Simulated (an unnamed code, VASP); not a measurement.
Ge5P: VASP beside the unnamed code

INCAR

```
  PREC = Accurate
  ENCUT = 600
  EDIFF = 1E-7
  ISMEAR = 0
  SIGMA = 0.1
  LREAL = F
  LASPH = T
  NELM = 60
  ALGO = Normal
  ISIF = 3
  LWAVE = F
  LCHARG = F
  GGA = PE
  IBRION = 2
  NSW = 90
  EDIFFG = -0.04
```

File KPOINTS:

```
regular mesh
0
Gamma
  4 4 4
```

File POSCAR:

```
Ge5P
1.0
    0.0000000000      4.0232365700      4.0232365700
    4.0232365700      0.0000000000      4.0232365700
    4.0232365700      4.0232365700      0.0000000000
Ge P
5 1
Direct
    0.8468805200      0.8468805200      0.8468805200
    0.8468805200      0.8468805200      0.4593584300
    0.8468805200      0.4593584300      0.8468805200
    0.4593584300      0.8468805200      0.8468805200
    0.5000000000      0.5000000000      0.5000000000
    0.0000000000      0.0000000000      0.0000000000
```

Input for the unnamed code:

```yaml
crystal:
  lattice:
    - [0.0, 4.02323657, 4.02323657]
    - [4.02323657, 0.0, 4.02323657]
    - [4.02323657, 4.02323657, 0.0]
  atoms:
    - { symbol: Ge, position: [0.84688052, 0.84688052, 0.84688052] }
    - { symbol: Ge, position: [0.84688052, 0.84688052, 0.45935843] }
    - { symbol: Ge, position: [0.84688052, 0.45935843, 0.84688052] }
    - { symbol: Ge, position: [0.45935843, 0.84688052, 0.84688052] }
    - { symbol: Ge, position: [0.5, 0.5, 0.5] }
    - { symbol: P, position: [0.0, 0.0, 0.0] }
basis:
  ecutwfc: 420
kpoints:
  mp_grid: { grid: [4, 4, 4] }
hamiltonian:
  xc: pbe
scf:
  occupations: { method: gaussian, width: 0.1 }
  lower_state_search: "off"
output:
  forces: true
  stress: true
  eigenvalues: true
relax:
  adjacent_minimum: "off"
  f_tol: 0.04
  max_steps: 70
  cell: { stress_tol: 0.4 }
```

Alike in both runs: task relaxation of cell and atoms; functional PBE; k mesh 4 × 4 × 4; occupations gaussian, width 0.1 eV; no spin polarisation.

```csv
,VASP,unnamed code
version,VASP 6.6.1,unnamed code
potentials or method,"VASP PAW PBE potentials, release 64 (Ge_d, P), cutoff 600 eV","scalar-relativistic, plane waves, PAW"
valence electrons in the cell,75,75
```

The unnamed code gave:

| Property | Result |
| --- | --- |
| gap on the k mesh at the Fermi level, each at its own relaxed structure (eV) | none |
| relaxed volume (Å³/atom) | 31.25 |
| relaxed cell length with the largest relative difference (Å) | 6.425 |

Task: Estimate VASP's values.

Result: gap on the k mesh at the Fermi level, each at its own relaxed structure (eV): none; relaxed volume (Å³/atom): 31.20; relaxed cell length with the largest relative difference (Å): 6.421.

A gap of «none» marks a metal or a gap that the smearing closes.

Noted on VASP's run: the volume moved by over 15 %.

Time and hardware:

|  | VASP | unnamed code |
| --- | --- | --- |
| wall time | not given | 78 s |
| run on | 1 core | 1 thread |
| processor | virtual AMD Turin | Intel Xeon at 2.5 GHz (Skylake/Cascade Lake) |
| launch command | `mpirun -np 1 vasp_std > vasp.out` | `dft run input.yaml --threads 1 --pin off --max-ram 2560MiB --backend cpu --events-out ev --progress --plain --runs-dir out` |

Each run was timed once on a shared host, so it is rough. The unnamed code's time covers its whole relaxation, of 8 steps. The unnamed code was a development build.
